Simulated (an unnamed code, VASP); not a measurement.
## Ir in VASP and in the unnamed code

```
Ir
1.0
     0.00000    1.93091    1.93091
     1.93091    0.00000    1.93091
     1.93091    1.93091    0.00000
Ir
1
Direct
  0.00000 0.00000 0.00000
```

Alike in both runs: task single point; functional LDA; k mesh 23 × 23 × 23; occupations fermi-dirac, width 0.05 eV; collinear spin.

|  | VASP | unnamed code |
| --- | --- | --- |
| version | VASP 6.6.1 | unnamed code |
| potentials or method | VASP PAW LDA potentials, release 64 (Ir), cutoff 520 eV | plane waves (420 eV) with PAW, scalar-relativistic |
| valence electrons in the cell | 9 | 17 |

|  | VASP | unnamed code | unnamed code less VASP |
| --- | --- | --- | --- |
| pressure (GPa) | -12.4 | -14.6 | -2.17 |
| net moment per atom (μB) | 0.00 | 0.00 | 0.000 |

LDA's correlation is that of Perdew and Zunger in VASP and of Perdew and Wang (1992) in the unnamed code. VASP's potentials hold 9 valence electrons a cell and the unnamed code's 17, so a difference there can come from the potentials and not from the codes. The unnamed code's warnings: seeded moment not kept.

Neither program's run includes spin-orbit coupling.
